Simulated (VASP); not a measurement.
# Cd (Fd-3m) in VASP: a series of runs

Runs on Cd. Level: BLYP. Tasks: single point, relaxation of cell and atoms.

Program: VASP 6.6.1. These are calculated values, not measurements. Logs are shortened: lines on timing, memory, paths and dates and some standing lists are left out, and cuts for length are marked.

## Step 1: The cell of the first run

It takes space group Fd-3m (No. 227, cubic). The conventional cell has a = 7.349 Å, b = 7.349 Å, c = 7.349 Å, α = 90.00°, β = 90.00°, γ = 90.00°. Cd (site symmetry -43m) has 4 Cd at 3.18 Å within 4.2 Å.

This isn't the form of Cd at room conditions, which is hcp.

## Step 2: Single point, BLYP (49.61 Å³/atom)

Input file INCAR:

```
PREC     = Accurate       # precision mode
ENCUT    = 520            # plane-wave cutoff, eV
EDIFF    = 1E-7           # SCF threshold, eV
ISMEAR   = -1             # smearing method
SIGMA    = 0.1            # smearing width, eV
LREAL    = F              # projectors in reciprocal space
LASPH    = T              # aspherical terms in the spheres
NELM     = 60             # most SCF steps
ALGO     = Normal         # electronic algorithm
ISIF     = 2              # what is computed and relaxed
LWAVE    = F              # write WAVECAR
LCHARG   = F              # write CHGCAR
GGA      = B5             # functional
ALDAX    = 1.0          
AGGAX    = 1.0          
AGGAC    = 1.0          
ALDAC    = 0.0          
NBANDS   = 19             # bands
```

Input file KPOINTS:

```
regular mesh
0
Gamma
  9 9 9
```

Input file POSCAR:

```
Cd
1.0
    0.0000000000      3.6743352700      3.6743352700
    3.6743352700      0.0000000000      3.6743352700
    3.6743352700      3.6743352700      0.0000000000
Cd
2
Direct
    0.1250000000      0.1250000000      0.1250000000
    0.8750000000      0.8750000000      0.8750000000
```

Potentials or basis: VASP PAW PBE potentials, release 64 (Cd).

On the command line:

```console
cat potpaw_PBE.64/Cd/POTCAR > POTCAR
mpirun -np 1 vasp_std > vasp.out
```

OUTCAR:

```text
PREC = Accurate
   ENCUT = 520
   EDIFF = 1E-7
   ISMEAR = -1
   LREAL = F
   LASPH = T
   NELM = 60
   ISIF = 2
   GGA = B5

 ion  position               nearest neighbor table
   1  0.125  0.125  0.125-   2 3.18   2 3.18   2 3.18   2 3.18
   2  0.875  0.875  0.875-   1 3.18   1 3.18   1 3.18   1 3.18

  LATTYP: Found a face centered cubic cell.
 ALAT       =     7.3486705400

  Lattice vectors:

 A1 = (   0.0000000000,   3.6743352700,   3.6743352700)
 A2 = (   3.6743352700,   0.0000000000,   3.6743352700)
 A3 = (   3.6743352700,   3.6743352700,   0.0000000000)

Analysis of symmetry for initial positions (statically):
=====================================================================
 Subroutine PRICEL returns:
 Original cell was already a primitive cell.

 Routine SETGRP: Setting up the symmetry group for a
 face centered cubic supercell.

 Subroutine GETGRP returns: Found 48 space group operations
 (whereof 12 operations were pure point group operations)
 out of a pool of 48 trial point group operations.

The static configuration has the point symmetry D_3d.
 The point group associated with its full space group is O_h .

Analysis of symmetry for dynamics (positions and initial velocities):
=====================================================================
 Subroutine PRICEL returns:
 Original cell was already a primitive cell.

 Routine SETGRP: Setting up the symmetry group for a
 face centered cubic supercell.

 Subroutine GETGRP returns: Found 48 space group operations
 (whereof 12 operations were pure point group operations)
 out of a pool of 48 trial point group operations.

The dynamic configuration has the point symmetry D_3d.
 The point group associated with its full space group is O_h .

 Subroutine INISYM returns: Found 48 space group operations
 (whereof 12 operations are pure point group operations),
 and found     1 'primitive' translations

----------------------------------------------------------------------------------------

                                     Primitive cell

  volume of cell :      99.2125

  direct lattice vectors                    reciprocal lattice vectors
     0.000000000  3.674335270  3.674335270    -0.136079036  0.136079036  0.136079036
     3.674335270  0.000000000  3.674335270     0.136079036 -0.136079036  0.136079036
     3.674335270  3.674335270  0.000000000     0.136079036  0.136079036 -0.136079036

  length of vectors
     5.196294772  5.196294772  5.196294772     0.235695803  0.235695803  0.235695803

  position of ions in fractional coordinates (direct lattice)
     0.125000000  0.125000000  0.125000000
     0.875000000  0.875000000  0.875000000

  ion indices of the primitive-cell ions
   primitive index   ion index
                 1           1
                 2           2

----------------------------------------------------------------------------------------

 KPOINTS: regular mesh

Automatic generation of k-mesh.
 Grid dimensions read from file:
 generate k-points for:    9    9    9

 Generating k-lattice:

  Cartesian coordinates                     Fractional coordinates (reciprocal lattice)
    -0.015119893  0.015119893  0.015119893     0.111111111  0.000000000  0.000000000
     0.015119893 -0.015119893  0.015119893     0.000000000  0.111111111  0.000000000
     0.015119893  0.015119893 -0.015119893     0.000000000  0.000000000  0.111111111

  Length of vectors
     0.026188423  0.026188423  0.026188423

  Shift w.r.t. Gamma in fractional coordinates (k-lattice)
     0.000000000  0.000000000  0.000000000

 Subroutine IBZKPT returns following result:
 ===========================================

 Found     35 irreducible k-points:

 Following reciprocal coordinates:
            Coordinates               Weight
  0.000000  0.000000  0.000000      1.000000
  0.111111  0.000000  0.000000      8.000000
  0.222222  0.000000  0.000000      8.000000
  0.333333  0.000000  0.000000      8.000000
  0.444444  0.000000  0.000000      8.000000
  0.111111  0.111111  0.000000      6.000000
[... 16 lines left out ...]
 -0.333333  0.333333  0.000000     12.000000
  0.444444  0.444444  0.000000      6.000000
 [... further k-points ...]
   k-points           NKPTS =     35   k-points in BZ     NKDIM =     35   number of bands    NBANDS=     19
   number of dos      NEDOS =    301   number of ions     NIONS =      2
   total plane-waves  NPLWV =  64000
   dimension x,y,z NGX =    40 NGY =   40 NGZ =   40
   dimension x,y,z NGXF=    80 NGYF=   80 NGZF=   80
   ions per type =               2
   NGX,Y,Z   is equivalent  to a cutoff of  12.80, 12.80, 12.80 a.u.
   NGXF,Y,Z  is equivalent  to a cutoff of  25.59, 25.59, 25.59 a.u.
 SYSTEM =  unknown system
   PREC   = accura    normal or accurate (medium, high low for compatibility)
   ISTART =      0    job   : 0-new  1-cont  2-samecut
   ICHARG =      2    charge: 1-file 2-atom 10-const
   ISPIN  =      1    spin polarized calculation?
   LNONCOLLINEAR =      F non collinear calculations
   LSORBIT =      F    spin-orbit coupling
   LASPH  =      T    aspherical Exc in radial PAW
   ENCUT  =  520.0 eV  38.22 Ry    6.18 a.u.   9.66  9.66  9.66*2*pi/ulx,y,z
   NELM   =     60;   NELMIN=  2; NELMDL= -5     # of ELM steps
   EDIFF  = 0.1E-06   stopping-criterion for ELM
   LREAL  =      F    real-space projection
   EDIFFG = 0.1E-05   stopping-criterion for IOM
   NSW    =      0    number of steps for IOM
   IBRION =     -1    ionic relax: 0-MD 1-quasi-New 2-CG
   NFREE  =      0    steps in history (QN), initial steepest desc. (CG)
   ISIF   =      2    stress and relaxation
   ISYM   =      2    0-nonsym 1-usesym 2-fastsym
   POTIM  = 0.5000    time-step for ionic-motion
   TEBEG  =    0.0;   TEEND  =   0.0 temperature during run
   PSTRESS=    0.0 pullay stress
   NELECT =      24.0000    total number of electrons
   NUPDOWN=      -1.0000    fix difference up-down
   EMIN   =  10.00;   EMAX   =-10.00  energy-range for DOS
   EFERMI =   0.00;   METHOD = LEGACY
   ISMEAR =    -1;   SIGMA  =   0.10  broadening in eV -4-tet -1-fermi 0-gaus
   EFERMI_NEDOS =   21; number of points for ismear=-14 and -15
   IALGO  =     38    algorithm
   IMIX   =      4    mixing-type and parameters
     AMIX     =   0.40;   BMIX     =  1.00
     AMIX_MAG =   1.60;   BMIX_MAG =  1.00
  volume/ion in A,a.u.               =      49.61       334.76
  Fermi-wavevector in a.u.,A,eV,Ry     =   1.020054  1.927622 14.156998  1.040510
  Thomas-Fermi vector in A             =   2.153602
   LORBIT       =      0    0 simple, 1 ext, 2 COOP (PROOUT), +10 PAW based schemes
   GGA     = B5    functional components
   LHFCALC =     F    Hartree Fock is set to
   AEXX    =    0.0000 exact exchange contribution
   IVDW    =     0    specifies the selected vdW correction
   LEPSILON=     F    determine dielectric tensor
   LRPA    =     F    only Hartree local field effects (RPA)
 non-spin polarized calculation
  energy-cutoff  :      520.00
  volume of cell :       99.21
 maximum number of plane-waves:      2697
   NGX = 19   NGY = 19   NGZ = 19

 number of electron      24.0000013 magnetization

 Free energy of the ion-electron system (eV)
  ---------------------------------------------------
  ext. energy  EPLUGINS =         0.00000000
  ---------------------------------------------------
  free energy    TOTEN  =        -0.21026603 eV

  energy without entropy =       -0.17294177  energy(sigma->0) =       -0.19160390

 E-fermi :  -0.2269     XC(G=0):  -6.4619

 val. band max:       -0.3379995290   @ k =  -0.3333   0.3333   0.0000
 cond. band min:      -0.2080958245   @ k =   0.2222   0.2222   0.0000
 fundamental gap:      0.1299037046
 Fermi energy:        -0.2268654101

 k-point     1 :       0.0000    0.0000    0.0000
  band No.  band energies     occupation
      1      -9.1555      2.00000
      2      -9.1555      2.00000
      3      -9.1555      2.00000
      4      -9.1214      2.00000
      5      -9.1214      2.00000
      6      -8.7678      2.00000
[... 11 lines left out ...]
     18       4.1397      0.00000
     19       5.8655      0.00000

 k-point     2 :       0.1111    0.0000    0.0000
  band No.  band energies     occupation
      1      -9.1706      2.00000
      2      -9.1705      2.00000
      3      -9.1536      2.00000
      4      -9.1010      2.00000
      5      -9.1010      2.00000
      6      -8.7781      2.00000
[... 11 lines left out ...]
     18       4.6521      0.00000
     19       6.4513      0.00000

 k-point     3 :       0.2222    0.0000    0.0000
  band No.  band energies     occupation
      1      -9.1859      2.00000
      2      -9.1859      2.00000
      3      -9.1490      2.00000
      4      -9.0737      2.00000
      5      -9.0737      2.00000
      6      -8.7941      2.00000
[... 11 lines left out ...]
     18       5.7118      0.00000
     19       6.9311      0.00000

 k-point     4 :       0.3333    0.0000    0.0000
  band No.  band energies     occupation
      1      -9.1921      2.00000
      2      -9.1921      2.00000
      3      -9.1439      2.00000
      4      -9.0577      2.00000
      5      -9.0577      2.00000
      6      -8.8041      2.00000
[... 11 lines left out ...]
     18       6.5617      0.00000
     19       7.0219      0.00000

 k-point     5 :       0.4444    0.0000    0.0000
  band No.  band energies     occupation
      1      -9.1926      2.00000
      2      -9.1926      2.00000
      3      -9.1406      2.00000
      4      -9.0534      2.00000
      5      -9.0534      2.00000
      6      -8.8149      2.00000
[... 11 lines left out ...]
     18       6.3633      0.00000
     19       8.4276      0.00000
[... 334 lines left out ...]
      2      -9.1994      2.00000
      3      -9.1419      2.00000
      4      -9.0185      2.00000
      5      -8.9845      2.00000
      6      -8.9070      2.00000
[... 11 lines left out ...]
     18       7.5441      0.00000
     19       9.1783      0.00000

 k-point    22 :      -0.4444    0.3333    0.0000
  band No.  band energies     occupation
      1      -9.2353      2.00000
      2      -9.2061      2.00000
      3      -9.1068      2.00000
      4      -9.0037      2.00000
      5      -8.9558      2.00000
      6      -8.9138      2.00000
[... 11 lines left out ...]
     18       7.2321      0.00000
     19       8.4084      0.00000

 k-point    23 :      -0.3333    0.3333    0.0000
  band No.  band energies     occupation
      1      -9.2407      2.00000
      2      -9.2111      2.00000
      3      -9.0939      2.00000
      4      -8.9683      2.00000
      5      -8.9500      2.00000
      6      -8.9441      2.00000
[... 11 lines left out ...]
     18       6.6254      0.00000
     19       7.2427      0.00000

 k-point    24 :       0.4444    0.4444    0.0000
  band No.  band energies     occupation
      1      -9.2022      2.00000
      2      -9.2022      2.00000
      3      -9.1376      2.00000
      4      -9.0729      2.00000
      5      -8.9482      2.00000
      6      -8.8772      2.00000
[... 11 lines left out ...]
     18       8.3925      0.00000
     19       9.0823      0.00000

 [... further k-points ...]

------------------------ aborting loop because EDIFF is reached ----------------------------------------

  FORCE on cell =-STRESS in cart. coord.  units (eV):
  Direction    XX          YY          ZZ          XY          YZ          ZX
  --------------------------------------------------------------------------------------
  -------------------------------------------------------------------------------------
  Total       -0.2939040     -0.2939040     -0.2939040      0.0000000      0.0000000     -0.0000000
  in kB       -4.7462410     -4.7462410     -4.7462410      0.0000000      0.0000000     -0.0000000
  external PRESSURE =      -4.7462410 kB  Pullay stress =       0.0000000 kB

 VOLUME and BASIS-vectors are now :
 -----------------------------------------------------------------------------
  energy-cutoff  :      520.00
  volume of cell :       99.21
      direct lattice vectors                 reciprocal lattice vectors
     0.000000000  3.674335270  3.674335270    -0.136079036  0.136079036  0.136079036
     3.674335270  0.000000000  3.674335270     0.136079036 -0.136079036  0.136079036
     3.674335270  3.674335270  0.000000000     0.136079036  0.136079036 -0.136079036

 POSITION                                       TOTAL-FORCE (eV/Angst)
 -----------------------------------------------------------------------------------
      0.91858      0.91858      0.91858        -0.000000     -0.000000     -0.000000
      6.43009      6.43009      6.43009         0.000000      0.000000      0.000000
 -----------------------------------------------------------------------------------
    total drift:                                0.000000      0.000000     -0.000000

  FREE ENERGIE OF THE ION-ELECTRON SYSTEM (eV)
  ---------------------------------------------------
  free  energy   TOTEN  =        -0.2102660306 eV

  energy  without entropy=       -0.1729417666  energy(sigma->0) =       -0.19160390
```

Wall time 79 s (1 thread of Intel Xeon 8481C, shared host); peak memory 0.25 GiB.

Results:

- Free energy: -0.2103 eV
- Pressure: -0.5 GPa
- Band gap on the k mesh: zero (bands 12 and 13 overlap by 2.36 eV)

Caveat: the PAW data sets were made with another functional, which shifts forces and pressure a little.

(Part 1 of 2 ends here.)

The gap in the log of VASP goes by the Fermi energy; the results here count the filled bands.